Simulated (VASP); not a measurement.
Write the native input for VASP 6.6.1 that does the following.

| Quantity | Value |
| --- | --- |
| Task | single point |
| Functional | HSE06 |
| Potentials or basis | VASP PAW PBE potentials, release 64 (Co) |
| Cutoff | 520 eV |
| k mesh | 6 × 6 × 6 |
| Occupations | fermi-dirac, width 0.1 eV |
| Spin | no spin polarisation |
| Dipole correction | no |
| Grid for exact exchange (PRECFOCK) | Normal |
| Further INCAR settings | ALGO = Normal; EDIFF = 1e-06; NBANDS = 10 |
| Share of exact exchange | 0.25 |
| Screening parameter | 0.2079 1/Å |

Co:

```
Co
1.0
     0.00000    1.73073    1.73073
     1.73073    0.00000    1.73073
     1.73073    1.73073    0.00000
Co
1
Direct
  0.00000 0.00000 0.00000
```

This isn't the form of Co at room conditions, which is hcp.

These files were run (other wordings do the same):

POSCAR

```
Co
1.0
    0.0000000000      1.7307309391      1.7307309391
    1.7307309391      0.0000000000      1.7307309391
    1.7307309391      1.7307309391      0.0000000000
Co
1
Direct
    0.0000000000      0.0000000000      0.0000000000
```

INCAR.step1

```
SYSTEM = Co
PREC = Accurate ; ENCUT = 520
EDIFF = 1E-5 ; ISMEAR = -1
SIGMA = 0.1 ; LREAL = .False.
LASPH = .True. ; NELM = 60
ALGO = Normal ; ISIF = 2
LWAVE = .True. ; GGA = PE
NBANDS = 10
```

INCAR.step2

```
SYSTEM = Co
PREC = Accurate ; ENCUT = 520
EDIFF = 1E-6 ; ISMEAR = -1
SIGMA = 0.1 ; LREAL = .False.
LASPH = .True. ; NELM = 60
ALGO = Normal ; ISIF = 2
LWAVE = .False. ; LCHARG = .True.
GGA = PE ; LHFCALC = .True.
HFSCREEN = 0.2079 ; PRECFOCK = Normal
LELF = .True. ; LVHAR = .True.
ISTART = 1 ; NBANDS = 10
```

KPOINTS

```
regular mesh
0
Gamma
  6 6 6
  0 0 0
```

Potentials or basis: VASP PAW PBE potentials, release 64 (Co).

The run is started by

```sh
$ cat potpaw_PBE.64/Co/POTCAR > POTCAR
$ cp INCAR.step1 INCAR
$ mpirun -np 1 vasp_std > vasp.out
$ cp INCAR.step2 INCAR
$ mpirun -np 1 vasp_std > vasp.out
```

Results of the run:

```
Pressure               : -8.7 GPa
Band gap on the k mesh : zero (an odd number of electrons rules out a gap without spin polarisation)
```

Caveat: the k points lie up to 0.52 Å⁻¹ apart, too coarse for converged energies and pressures of a metal; the PAW data sets were made with another functional, which shifts forces and pressure a little; the run has no spin polarisation.

Run time: 8 min on 1 thread of Intel Xeon 8259CL, on a shared host, peak memory 0.23 GiB.
